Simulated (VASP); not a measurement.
Input of a VASP 6.6.1 run:

Contents of INCAR:

```
ALGO = Normal
DIPOL = 0.5 0.5 0.333
EDIFF = 1E-7
EDIFFG = -0.005
ENCUT = 500
GGA_COMPAT = False
IBRION = 2
IDIPOL = 3
ISIF = 3
ISMEAR = -1
LASPH = True
LCHARG = False
LDIPOL = True
LREAL = False
LWAVE = False
NELM = 120
NELMDL = -8
NELMIN = 4
NSW = 80
PREC = Accurate
SIGMA = 0.02
```

Contents of KPOINTS:

```
k-points
0
Gamma
  6 6 1
```

File POSCAR:

```
CdS
1.0
    4.2492731157      0.0000000000      0.0000000000
   -2.1246365579      3.6799784659      0.0000000000
    0.0000000000      0.0000000000     24.6000000000
Cd S
1 1
Direct
    0.3333333333      0.6666666667      0.3332716640
    0.6666666667      0.3333333333      0.3333950027
```

Potentials or basis: VASP PAW LDA potentials, release 64 (Cd, S).

Run with:

```console
$ cat potpaw_LDA.64/Cd/POTCAR potpaw_LDA.64/S/POTCAR > POTCAR
$ mpirun -np 1 vasp_std > vasp.out
```

Estimate the band gap on the k mesh.

1.60 eV.

What does it give for the space group after relaxing (to 0.1 Å)?

P-6m2 (No. 187).

What does it give for the relaxed cell?

a = 4.154 Å, b = 4.154 Å, c = 24.594 Å, α = 90.00°, β = 90.00°, γ = 120.00°.

The path:
| step | energy change (eV) | largest force (eV/Å) | pressure (GPa) | volume (Å³) |
| --- | --- | --- | --- | --- |
| 1 | 0.0000 | 0.0019 | -0.48 | 384.68 |
| 2 | -0.0075 | 0.0003 | 0.52 | 353.54 |
| 3 | -0.0399 | 0.0009 | -0.01 | 367.71 |
| 4 | -0.0399 | 0.0008 | 0.00 | 367.37 |
| 5 | -0.0399 | 0.0008 | -0.01 | 367.65 |
| 6 | -0.0399 | 0.0008 | 0.00 | 367.54 |

Caveat: the relaxation moved the vacuum too, so the length across it says nothing of the material.

Cost: the LDA cell relaxation behind this (2 atoms in its input) took 2.5 min (wall time) on one MPI rank of Intel Xeon 8481C. The host was shared, so the time is rough.
